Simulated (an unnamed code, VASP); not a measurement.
**Two plane-wave programs on W**

```
CELL_PARAMETERS angstrom
-1.82186 1.61572 1.61572
1.61572 -1.82186 1.61572
1.61572 1.61572 -1.82186
ATOMIC_POSITIONS crystal
W 0.00000 0.00000 0.00000
```

Alike in both runs: task single point; functional LDA; k mesh 22 × 22 × 22; occupations gaussian, width 0.15 eV; no spin polarisation.

```csv
,VASP,unnamed code
version,VASP 6.6.1,unnamed code
potentials or method,"VASP PAW LDA potentials, release 64 (W_sv)","scalar-relativistic, plane waves, PAW"
plane-wave cutoff (eV),520,420
valence electrons in the cell,14,14
```

The unnamed code gave:

- gap on the k mesh at the Fermi level (eV): none
- pressure (GPa): -11.5
- traceless stress, the component that is largest in VASP (GPa): 24.49

Q: Estimate VASP's values.

A: gap on the k mesh at the Fermi level (eV): none; pressure (GPa): -9.7; traceless stress, the component that is largest in VASP (GPa): 25.19.

The unnamed code warns that its potentials were made for another functional, while VASP's fit it. LDA's correlation is that of Perdew and Zunger in VASP and of Perdew and Wang (1992) in the unnamed code. A gap of «none» marks a metal or a gap that the smearing closes.

Neither program's run includes spin-orbit coupling.

Cost of the runs:

|  | VASP | unnamed code |
| --- | --- | --- |
| wall time | not given | 13 s |
| run on | 1 core | 1 thread |
| processor | Intel Xeon 6975P-C | Arm Neoverse V1 |
| launch command | `mpirun -np 1 vasp_std > vasp.out` | `dft run input.yaml --threads 1 --pin off --max-ram 2048MiB --backend cpu --events-out ev --progress --plain --runs-dir out` |

Each time is that of a single run on a host shared with other jobs, which can slow it. A run may also have computed things that aren't shown. The unnamed code was a development build. These times show the scale of the cost.
